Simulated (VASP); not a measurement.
TiTe: relaxation of cell and atoms with PBE

The system is TiTe.

```
Ti Te
1.0
     0.00000    3.05960    3.05960
     3.05960    0.00000    3.05960
     3.05960    3.05960    0.00000
Ti Te
1 1
Direct
  0.00000 0.00000 0.00000
  0.50000 0.50000 0.50000
```

```yaml
Program: VASP 6.6.1
Task: relaxation of cell and atoms
Functional: PBE
Potentials_or_basis: VASP PAW PBE potentials, release 64 (Ti_sv, Te)
Cutoff: 500 eV
k_mesh: 5 × 5 × 5
Occupations: fermi-dirac, width 0.1 eV
Spin: collinear spin
Starting_moments: "[1.6, 0.0] μB"
Dipole_correction: no
Further_INCAR_settings: ALGO = Normal; EDIFF = 1e-07; IBRION = 2; EDIFFG = -0.01; NSW = 60; ISIF = 3
```

```yaml
Relaxed_volume: 22.62 Å³/atom
Relaxed_cell: a = 4.000 Å, b = 4.000 Å, c = 4.000 Å, α = 60.00°, β = 60.00°, γ = 60.00°
Space_group_after_relaxing_to_0.1_Å: Fm-3m (No. 225)
Energy_gained_by_relaxing: 138.9 meV/atom
Ionic_steps: 7
Pressure_after_relaxing: 0.0 GPa
Band_gap_on_the_k_mesh: zero (filled and empty bands overlap)
Net_moment: 0.00 μB per cell
Valence_electrons_inside_the_program's_atomic_spheres: Ti 10.20; Te 3.51
```

The path:
```
step  energy change (eV)  largest force (eV/Å)  pressure (GPa)  volume (Å³)
   1              0.0000                0.0000           -7.35        57.28
   2             -0.2612                0.0000           -2.80        47.07
   3             -0.2435                0.0000            4.80        42.84
   4             -0.2776                0.0000           -0.22        45.38
   5             -0.2777                0.0000            0.14        45.16
   6             -0.2777                0.0000           -0.09        45.30
   7             -0.2777                0.0000            0.00        45.24
```

Final structure:
```cif
data_structure
_symmetry_space_group_name_H-M 'P 1'
_symmetry_Int_Tables_number 1
_cell_length_a 3.9996
_cell_length_b 3.9996
_cell_length_c 3.9996
_cell_angle_alpha 60.000
_cell_angle_beta 60.000
_cell_angle_gamma 60.000
_cell_volume 45.24
loop_
_atom_site_label
_atom_site_type_symbol
_atom_site_fract_x
_atom_site_fract_y
_atom_site_fract_z
_atom_site_occupancy
Ti1 Ti 0.00000 0.00000 0.00000 1
Te1 Te 0.50000 0.50000 0.50000 1
```

Levels at points of the mesh, in eV from the Fermi level:
Spin up:
```tsv
k point	band 5	band 6	band 7	band 8	band 9	band 10	band 11	band 12	band 13	band 14
(0.00, 0.00, 0.00)	-13.71	-1.31	-1.31	-1.31	-0.73	-0.73	-0.73	-0.44	-0.44	3.23
```
Spin down:
```tsv
k point	band 5	band 6	band 7	band 8	band 9	band 10	band 11	band 12	band 13	band 14
(0.00, 0.00, 0.00)	-13.71	-1.31	-1.31	-1.31	-0.73	-0.73	-0.73	-0.44	-0.44	3.23
```

Wall time 110 s on 1 thread of Intel(R) Xeon(R) Processor (Emerald Rapids), with other jobs on the host, peak memory 0.22 GiB.

Caveat: the volume moved by over 15 % at a fixed basis, so the end points are rough; spin-orbit coupling is left out, which moves the levels of the heavy elements.
